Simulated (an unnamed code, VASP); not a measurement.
## NbSiO4 in VASP and in the unnamed code

```
CELL_PARAMETERS angstrom
3.19673 0.00000 0.00000
-1.59836 2.76845 0.00000
0.00000 0.00000 6.49835
ATOMIC_POSITIONS crystal
Nb 0.00000 0.00000 0.50000
Si 0.00000 0.00000 0.00000
O 0.33333 0.66667 0.75959
O 0.33333 0.66667 0.24041
O 0.66667 0.33333 0.75959
O 0.66667 0.33333 0.24041
```

Change from the starting cell: species swapped into the TiCrB4 type (P6/mmm, No. 191).

Alike in both runs: task single point; functional PBE; k mesh 6 × 6 × 4; occupations gaussian, width 0.1 eV; no spin polarisation.

```csv
,VASP,unnamed code
version,VASP 6.6.1,unnamed code
potentials or method,"VASP PAW PBE potentials, release 64 (Nb_sv, Si, O)","scalar-relativistic, plane waves, PAW"
plane-wave cutoff (eV),520,420
valence electrons in the cell,41,41
```

```tsv
	VASP	unnamed code	unnamed code less VASP
gap on the k mesh at the Fermi level (eV)	none	none	-
pressure (GPa)	27.3	27.5	+0.14
traceless stress, the component that is largest in VASP (GPa)	-58.34	-58.32	+0.017
rms of the force components (eV/Å)	0.604	0.604	-0.0004
```

Atom by atom the forces differ by 0.000 eV/Å (rms over components). A gap of «none» marks a metal or a gap that the smearing closes.

The k mesh is coarse, so the values compare programs but aren't converged.

How long it took:

|  | VASP | unnamed code |
| --- | --- | --- |
| wall time | not given | 4.3 s |
| run on | 1 core | 1 thread |
| processor | Intel Xeon 6975P-C (Granite Rapids) | Intel Xeon at 2.5 GHz (Skylake/Cascade Lake) |
| launch command | `mpirun -np 1 vasp_std > vasp.out` | `dft run input.yaml --threads 1 --pin off --max-ram 2560MiB --backend cpu --events-out ev --progress --plain --runs-dir out` |

Each time is that of a single run on a host shared with other jobs, which can slow it. A run may also have computed things that aren't shown. The unnamed code was a development build. These times show the scale of the cost.
